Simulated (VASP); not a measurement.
# Hf (P6_3/mmc) in VASP: further runs, part 2 of 2

VASP 6.6.1. Earlier steps stand in the parts before.

**4. Relaxation of cell and atoms, PBE**

This run uses another cell than the first one, of 22.45 Å³/atom.

File INCAR:

```
PREC = Accurate
ENCUT = 600
EDIFF = 1E-6
ISMEAR = 1
SIGMA = 0.1
LREAL = F
LASPH = T
NELM = 60
ALGO = Normal
ISIF = 3
LWAVE = F
LCHARG = F
GGA = PE
IBRION = 2
NSW = 60
EDIFFG = -0.005
```

File KPOINTS:

```
Automatic mesh
0
Gamma
  19 19 11
```

File POSCAR:

```
Hf
1.0
    3.2000000000      0.0000000000      0.0000000000
   -1.6000000000      2.7712812920      0.0000000000
    0.0000000000      0.0000000000      5.0624000000
Hf
2
Direct
    0.0000000000      0.0000000000      0.0000000000
    0.3333333333      0.6666666667      0.5000000000
```

Potentials or basis: VASP PAW PBE potentials, release 64 (Hf_pv).

Launch:

```sh
cat potpaw_PBE.64/Hf_pv/POTCAR > POTCAR
mpirun -np 1 vasp_std > vasp.out
```

OUTCAR:

```text
PREC = Accurate
   ENCUT = 600
   EDIFF = 1E-6
   ISMEAR = 1
   LREAL = F
   LASPH = T
   NELM = 60
   ISIF = 3
   GGA = PE
   IBRION = 2
   NSW = 60
   EDIFFG = -0.005

 ion  position               nearest neighbor table
   1  0.000  0.000  0.000-   2 3.13   2 3.13   2 3.13   2 3.13   2 3.13   2 3.13
   2  0.333  0.667  0.500-   1 3.13   1 3.13   1 3.13   1 3.13   1 3.13   1 3.13

  LATTYP: Found a hexagonal cell.
 ALAT       =     3.2000000000
 C/A-ratio  =     1.5820000000

  Lattice vectors:

 A1 = (   3.2000000000,   0.0000000000,   0.0000000000)
 A2 = (  -1.6000000000,   2.7712812920,   0.0000000000)
 A3 = (   0.0000000000,   0.0000000000,   5.0624000000)

Analysis of symmetry for initial positions (statically):
=====================================================================
 Subroutine PRICEL returns:
 Original cell was already a primitive cell.

 Routine SETGRP: Setting up the symmetry group for a
 hexagonal supercell.

 Subroutine GETGRP returns: Found 24 space group operations
 (whereof 12 operations were pure point group operations)
 out of a pool of 24 trial point group operations.

The static configuration has the point symmetry D_3h.
 The point group associated with its full space group is D_6h.

Analysis of symmetry for dynamics (positions and initial velocities):
=====================================================================
 Subroutine PRICEL returns:
 Original cell was already a primitive cell.

 Routine SETGRP: Setting up the symmetry group for a
 hexagonal supercell.

 Subroutine GETGRP returns: Found 24 space group operations
 (whereof 12 operations were pure point group operations)
 out of a pool of 24 trial point group operations.

The dynamic configuration has the point symmetry D_3h.
 The point group associated with its full space group is D_6h.

 Subroutine INISYM returns: Found 24 space group operations
 (whereof 12 operations are pure point group operations),
 and found     1 'primitive' translations

----------------------------------------------------------------------------------------

                                     Primitive cell

  volume of cell :      44.8939

  direct lattice vectors                    reciprocal lattice vectors
     3.200000000  0.000000000  0.000000000     0.312500000  0.180421959  0.000000000
    -1.600000000  2.771281292  0.000000000     0.000000000  0.360843918  0.000000000
     0.000000000  0.000000000  5.062400000     0.000000000  0.000000000  0.197534766

  length of vectors
     3.200000000  3.200000000  5.062400000     0.360843918  0.360843918  0.197534766

  position of ions in fractional coordinates (direct lattice)
     0.000000000  0.000000000  0.000000000
     0.333333333  0.666666667  0.500000000

  ion indices of the primitive-cell ions
   primitive index   ion index
                 1           1
                 2           2

[... 115 lines left out ...]
 Free energy of the ion-electron system (eV)
  ---------------------------------------------------
  ext. energy  EPLUGINS =         0.00000000
  ---------------------------------------------------
  free energy    TOTEN  =       -19.85086383 eV

  energy without entropy =      -19.85099945  energy(sigma->0) =      -19.85090904

------------------------ aborting loop because EDIFF is reached ----------------------------------------

  FORCE on cell =-STRESS in cart. coord.  units (eV):
  Direction    XX          YY          ZZ          XY          YZ          ZX
  --------------------------------------------------------------------------------------
  -------------------------------------------------------------------------------------
  Total        0.0206076      0.0206076     -0.0436370     -0.0000000      0.0000000     -0.0000000
  in kB        0.7354449      0.7354449     -1.5573233     -0.0000000      0.0000000     -0.0000000
  external PRESSURE =      -0.0288112 kB  Pullay stress =       0.0000000 kB

 VOLUME and BASIS-vectors are now :
 -----------------------------------------------------------------------------
  energy-cutoff  :      600.00
  volume of cell :       44.89
      direct lattice vectors                 reciprocal lattice vectors
     3.200000000  0.000000000  0.000000000     0.312500000  0.180421959  0.000000000
    -1.600000000  2.771281292  0.000000000     0.000000000  0.360843918  0.000000000
     0.000000000  0.000000000  5.062400000     0.000000000  0.000000000  0.197534766

 POSITION                                       TOTAL-FORCE (eV/Angst)
 -----------------------------------------------------------------------------------
      0.00000      0.00000      0.00000         0.000000      0.000000      0.000000
     -0.00000      1.84752      2.53120         0.000000     -0.000000      0.000000
 -----------------------------------------------------------------------------------
    total drift:                                0.000000     -0.000000     -0.000000

  FREE ENERGIE OF THE ION-ELECTRON SYSTEM (eV)
  ---------------------------------------------------
  free  energy   TOTEN  =       -19.8508638331 eV

  energy  without entropy=      -19.8509994535  energy(sigma->0) =      -19.85090904

--------------------------------------- Ionic step        2  -------------------------------------------

 number of electron      20.0000000 magnetization

 Free energy of the ion-electron system (eV)
  ---------------------------------------------------
  ext. energy  EPLUGINS =         0.00000000
  ---------------------------------------------------
  free energy    TOTEN  =       -19.85090108 eV

  energy without entropy =      -19.85103131  energy(sigma->0) =      -19.85094449

 E-fermi :   4.8976     XC(G=0): -11.2683

 val. band max:        4.8926738423   @ k =   0.2632   0.2632   0.2727
 cond. band min:       4.9088547801   @ k =   0.1053   0.1053   0.3636
 fundamental gap:      0.0161809378
 Fermi energy:         4.8975508408

 k-point     1 :       0.0000    0.0000    0.0000
  band No.  band energies     occupation
      1     -26.1866      2.00000
      2     -25.4493      2.00000
      3     -25.4493      2.00000
      4     -25.3265      2.00000
      5     -25.3218      2.00000
      6     -25.3218      2.00000
      7      -2.4742      2.00000
      8       1.2013      2.00000
      9       5.5388     -0.00000
     10       6.0720     -0.00000
     11       6.0720     -0.00000
     12       6.3663     -0.00000
     13       6.8939     -0.00000
     14       6.8939     -0.00000
[... 377 lines left out ...]
      1     -25.9071      2.00000
      2     -25.8961      2.00000
      3     -25.7884      2.00000
      4     -25.6135      2.00000
      5     -25.4923      2.00000
      6     -25.4304      2.00000
      7       0.8726      2.00000
      8       2.7531      2.00000
      9       3.0271      2.00000
     10       3.9826      2.00000
     11       5.5420     -0.00000
     12       6.0125     -0.00000
     13       6.0862     -0.00000
     14       9.0268      0.00000

 [... further k-points ...]

------------------------ aborting loop because EDIFF is reached ----------------------------------------

  FORCE on cell =-STRESS in cart. coord.  units (eV):
  Direction    XX          YY          ZZ          XY          YZ          ZX
  --------------------------------------------------------------------------------------
  -------------------------------------------------------------------------------------
  Total        0.0057424      0.0057424     -0.0030864      0.0000000      0.0000000     -0.0000000
  in kB        0.2049475      0.2049475     -0.1101526      0.0000000      0.0000000     -0.0000000
  external PRESSURE =       0.0999142 kB  Pullay stress =       0.0000000 kB

 VOLUME and BASIS-vectors are now :
 -----------------------------------------------------------------------------
  energy-cutoff  :      600.00
  volume of cell :       44.89
      direct lattice vectors                 reciprocal lattice vectors
     3.201590662  0.000000000 -0.000000000     0.312344739  0.180332319  0.000000000
    -1.600795331  2.772658845  0.000000000    -0.000000000  0.360664638 -0.000000000
    -0.000000000  0.000000000  5.057071403     0.000000000  0.000000000  0.197742907

 POSITION                                       TOTAL-FORCE (eV/Angst)
 -----------------------------------------------------------------------------------
      0.00000      0.00000      0.00000         0.000000     -0.000000      0.000000
     -0.00000      1.84844      2.52854        -0.000000      0.000000     -0.000000
 -----------------------------------------------------------------------------------
    total drift:                                0.000000     -0.000000     -0.000000

  FREE ENERGIE OF THE ION-ELECTRON SYSTEM (eV)
  ---------------------------------------------------
  free  energy   TOTEN  =       -19.8509010818 eV

  energy  without entropy=      -19.8510313134  energy(sigma->0) =      -19.85094449

 reached required accuracy - stopping structural energy minimisation
```

OSZICAR:

```text
N       E                     dE             d eps       ncg     rms          rms(c)
DAV:   1     0.527142196335E+02    0.52714E+02   -0.12403E+04  6728   0.150E+03
DAV:   2    -0.183086599599E+02   -0.71023E+02   -0.69719E+02  8292   0.289E+02
DAV:   3    -0.205496028994E+02   -0.22409E+01   -0.22141E+01  9260   0.330E+01
DAV:   4    -0.205701238064E+02   -0.20521E-01   -0.20514E-01  7602   0.396E+00
DAV:   5    -0.205704550895E+02   -0.33128E-03   -0.33127E-03  9528   0.399E-01    0.650E+01
DAV:   6    -0.200438647463E+02    0.52659E+00   -0.50940E-01  7170   0.552E+00    0.384E+01
DAV:   7    -0.198605993029E+02    0.18327E+00   -0.85517E-01  7240   0.685E+00    0.194E+00
DAV:   8    -0.198507536622E+02    0.98456E-02   -0.54942E-02  7470   0.180E+00    0.140E-01
DAV:   9    -0.198508741139E+02   -0.12045E-03   -0.11996E-03  9480   0.277E-01    0.203E-01
DAV:  10    -0.198508612603E+02    0.12854E-04   -0.61914E-05  7672   0.637E-02    0.286E-01
DAV:  11    -0.198508636872E+02   -0.24269E-05   -0.85350E-06  8586   0.255E-02    0.117E-02
DAV:  12    -0.198508638331E+02   -0.14591E-06   -0.48959E-07  5154   0.586E-03
   1 F= -.19850864E+02 E0= -.19850909E+02  d E =-.198509E+02
       N       E                     dE             d eps       ncg     rms          rms(c)
DAV:   1    -0.198510471413E+02   -0.18345E-03   -0.98371E-03  6882   0.825E-01    0.908E-02
DAV:   2    -0.198509391520E+02    0.10799E-03   -0.15504E-04  8976   0.990E-02    0.365E-02
DAV:   3    -0.198509051602E+02    0.33992E-04   -0.41198E-05  9002   0.456E-02    0.301E-02
DAV:   4    -0.198509009448E+02    0.42153E-05   -0.11740E-05  9444   0.249E-02    0.145E-02
DAV:   5    -0.198509010818E+02   -0.13698E-06   -0.53552E-07  4158   0.590E-03
   2 F= -.19850901E+02 E0= -.19850944E+02  d E =-.372487E-04
```

Run time: 4 min. Hardware: 1 thread of AMD EPYC 7R43 (Zen 3), shared host; peak memory 0.27 GiB.

Results:

```yaml
Free_energy: -19.8509 eV
Energy_gained_by_relaxing: 0.0 meV/atom
Ionic_steps: 2
Pressure_after_relaxing: 0.0 GPa
Band_gap_on_the_k_mesh: zero (bands 10 and 11 overlap by 1.54 eV)
```

Final structure:
```
Hf
1.0
     3.20159    0.00000    0.00000
    -1.60080    2.77266    0.00000
     0.00000    0.00000    5.05707
Hf
2
Direct
  0.00000 0.00000 0.00000
  0.33333 0.66667 0.50000
```

Caveat: spin-orbit coupling is left out, which moves the levels of the heavy elements.

**5. The runs side by side**

```csv
task,level,cell,k mesh,cutoff (eV),gap on the mesh (eV),pressure (GPa),relaxed volume (Å³/atom)
single point,PBEsol,"a = 3.159, b = 3.159, c = 4.999 Å, angles 90.0, 90.0, 120.0°, 2 atoms",29 × 29 × 16,520,none,-0.4,-
relaxation of cell and atoms,PBEsol,"relaxed from a = 3.200, b = 3.200, c = 5.062 Å, angles 90.0, 90.0, 120.0°, 2 atoms",19 × 19 × 11,600,none,0.0,21.54
relaxation of cell and atoms,PBE,"relaxed from a = 3.200, b = 3.200, c = 5.062 Å, angles 90.0, 90.0, 120.0°, 2 atoms",19 × 19 × 11,600,none,0.0,22.45
```

Alike in all rows: potentials or basis VASP PAW PBE potentials, release 64 (Hf_pv); no spin polarisation; smearing methfessel-paxton 0.1 eV.

Caveats: spin-orbit coupling is left out, which moves the levels of the heavy elements; the PAW data sets were made with another functional, which shifts forces and pressure a little (at least some runs).

Absolute energies hang on the potentials; compare differences alone.
